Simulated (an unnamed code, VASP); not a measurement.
## Zr3C2N in VASP and in the unnamed code

File INCAR:

```
SYSTEM = Zr3C2N
  PREC = Accurate
  ENCUT = 600
  EDIFF = 1E-6
  ISMEAR = 0
  SIGMA = 0.1
  LREAL = .False.
  LASPH = .True.
  NELM = 100
  ALGO = Normal
  ISIF = 3
  LWAVE = .False.
  LCHARG = .False.
  GGA = PE
  IBRION = 2
  NSW = 90
  EDIFFG = -0.04
```

The input KPOINTS:

```
regular mesh
0
Gamma
  6 6 6
  0 0 0
```

File POSCAR:

```
Zr3C2N
1.0
    5.3448920500      0.0000000000      0.0000000000
   -2.6724460300      4.6288123000      0.0000000000
    0.0000000000      0.0000000000      3.2380279300
Zr C N
3 2 1
Direct
    0.5000000000      0.0000000000      0.5000000000
    0.5000000000      0.5000000000      0.5000000000
    0.0000000000      0.5000000000      0.5000000000
    0.3333333300      0.6666666700      0.0000000000
    0.6666666700      0.3333333300      0.0000000000
    0.0000000000      0.0000000000      0.0000000000
```

Input for the unnamed code:

```yaml
crystal:
  lattice:
    - [5.34489205, 0.0, 0.0]
    - [-2.67244603, 4.6288123, 0.0]
    - [0.0, 0.0, 3.23802793]
  atoms:
    - { symbol: Zr, position: [0.5, 0.0, 0.5] }
    - { symbol: Zr, position: [0.5, 0.5, 0.5] }
    - { symbol: Zr, position: [0.0, 0.5, 0.5] }
    - { symbol: C, position: [0.33333333, 0.66666667, 0.0] }
    - { symbol: C, position: [0.66666667, 0.33333333, 0.0] }
    - { symbol: "N", position: [0.0, 0.0, 0.0] }
basis:
  ecutwfc: 420
kpoints:
  mp_grid: { grid: [6, 6, 6] }
hamiltonian:
  xc: pbe
scf:
  occupations: { method: gaussian, width: 0.1 }
  lower_state_search: "off"
output:
  forces: true
  stress: true
  eigenvalues: true
relax:
  adjacent_minimum: "off"
  f_tol: 0.04
  max_steps: 70
  cell: { stress_tol: 0.4 }
```

Change from the starting cell: species swapped into the YbCo3B2 type (P6/mmm, No. 191).

Alike in both runs: task relaxation of cell and atoms; functional PBE; k mesh 6 × 6 × 6; occupations gaussian, width 0.1 eV; no spin polarisation.

|  | VASP | unnamed code |
| --- | --- | --- |
| version | VASP 6.6.1 | unnamed code |
| potentials or method | VASP PAW PBE potentials, release 64 (Zr_sv, C, N), cutoff 600 eV | scalar-relativistic, plane waves, PAW |
| valence electrons in the cell | 49 | 49 |

|  | VASP | unnamed code | unnamed code less VASP |
| --- | --- | --- | --- |
| gap on the k mesh at the Fermi level, each at its own relaxed structure (eV) | none | none | - |
| relaxed volume (Å³/atom) | 15.89 | 15.87 | -0.019 |
| relaxed cell length with the largest relative difference (Å) | 5.951 | 5.948 | -0.0033 |

A gap of «none» marks a metal or a gap that the smearing closes.

Noted on VASP's run: the volume moved by over 15 %.

Time and hardware:

- unnamed code: 41 s of wall time on 1 thread of an Arm Neoverse V1, started by `dft run input.yaml --threads 1 --pin off --max-ram 2048MiB --backend cpu --events-out ev --progress --plain --runs-dir out`.

Each time is that of a single run on a shared host, so it is rough. The unnamed code's time covers its whole relaxation, of 8 steps. The unnamed code was a development build.
